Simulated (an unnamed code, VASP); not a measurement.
## AlCu3: VASP beside the unnamed code

```xyz
4
Lattice="0.0000 2.8490 2.8490 2.8490 0.0000 2.8490 2.8490 2.8490 0.0000" Properties=species:S:1:pos:R:3 pbc="T T T"
Cu    4.2735    4.2735    4.2735
Cu    1.4245    1.4245    1.4245
Cu    2.8490    2.8490    2.8490
Al    0.0000    0.0000    0.0000
```

Change from the starting cell: volume scaled by 0.96.

Alike in both runs: task single point; functional PBEsol; k mesh 8 × 8 × 8; occupations fermi-dirac, width 0.05 eV; no spin polarisation.

```csv
,VASP,unnamed code
version,VASP 6.6.1,unnamed code
potentials or method,"VASP PAW PBE potentials, release 64 (Cu, Al), cutoff 520 eV","all-electron LAPW, scalar-relativistic"
```

The unnamed code gave:

```
gap on the k mesh at the Fermi level (eV) : none
pressure (GPa)                            : 5.9
```

Problem. Which values does VASP return?

Solution. gap on the k mesh at the Fermi level (eV): none; pressure (GPa): 6.6.

VASP's potentials were made for PBE, not for PBEsol. A gap of «none» marks a metal or a gap that the smearing closes. The unnamed code ran all-electron here, and VASP with PAW potentials.

Time and hardware:

- unnamed code: 14 s of wall time on 2 threads of an Arm Neoverse V2, started by `dft run input.yaml --threads 2 --pin off --max-ram 8192MiB --backend cpu --events-out ev --progress --plain --runs-dir out`.

Each run was timed once on a host shared with other jobs, which can slow it. A run may also have computed things that aren't shown. The unnamed code was a development build.
